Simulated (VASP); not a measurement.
**InSb: single point with PBE**

InSb:

```
In Sb
1.0
     0.00000    3.31760    3.31760
     3.31760    0.00000    3.31760
     3.31760    3.31760    0.00000
In Sb
1 1
Direct
  0.00000 0.00000 0.00000
  0.25000 0.25000 0.25000
```

| Item | Value |
| --- | --- |
| Program | VASP 6.6.1 |
| Task | single point |
| Functional | PBE |
| Potentials or basis | VASP PAW PBE potentials, release 64 (In_d, Sb) |
| Cutoff | 500 eV |
| k mesh | 12 × 12 × 12 |
| Occupations | gaussian, width 0.1 eV |
| Spin | no spin polarisation |

| Item | Value |
| --- | --- |
| Pressure | 0.0 GPa |
| Band gap on the k mesh | zero (filled and empty bands touch) |

Levels at points of the mesh, in eV from the Fermi level:
```tsv
k point	band 6	band 7	band 8	band 9	band 10	band 11	band 12	band 13
(0.00, 0.00, 0.00)	-10.35	-0.65	-0.06	-0.06	-0.06	2.90	2.90	2.90
(0.50, 0.00, 0.00)	-9.15	-5.36	-0.96	-0.96	0.36	3.74	3.74	6.06
(0.50, 0.50, 0.00)	-8.63	-5.68	-2.10	-2.10	1.30	1.41	7.67	7.67
```

Wall time 62 s on 1 thread of Intel(R) Xeon(R) Processor (Emerald Rapids) (shared host), peak memory 0.25 GiB.

Caveat: semilocal functionals underestimate gaps, and a narrow one can read as zero; spin-orbit coupling is left out, which moves the levels of the heavy elements.
